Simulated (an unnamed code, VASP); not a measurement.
**C: VASP beside the unnamed code**

```
C
1.0
     1.72539    0.00000    0.00000
    -0.86269    1.49423    0.00000
     0.00000    0.00000   16.00000
C
1
Cartesian
  0.0000 0.0000 8.0000
```

Alike in both runs: task electric field gradients; functional PBE; k mesh 21 × 21 × 1; occupations fermi-dirac, width 0.03 eV; no spin polarisation.

```csv
,VASP,unnamed code
version,VASP 6.6.1,unnamed code
potentials or method,"VASP PAW PBE potentials, release 64 (C), cutoff 520 eV","all-electron PAW with datasets made for the crystal, scalar-relativistic"
```

VASP gave:

```
size of Vzz on the site where it differs most (V/Å²) : 33.5
```

**Question.** What did the unnamed code give for the same quantities?

**Answer.** Size of Vzz on the site where it differs most (V/Å²): 33.1.

The unnamed code ran all-electron here, and VASP with PAW potentials.

How long it took:

|  | VASP | unnamed code |
| --- | --- | --- |
| wall time | not given | 3.4 s |
| run on | 1 core | 1 thread |
| processor | Intel Xeon Platinum 8559C (Emerald Rapids) | Intel Xeon Platinum 8559C (Emerald Rapids) |
| launch command | `mpirun -np 1 vasp_std > vasp.out` | `dft run input.yaml --threads 1 --pin off --max-ram 3584MiB --backend cpu --events-out ev --progress --plain --runs-dir out` |

Each time is that of a single run on a shared host, so it is rough. A time includes anything else that the run computed. The unnamed code was a development build.
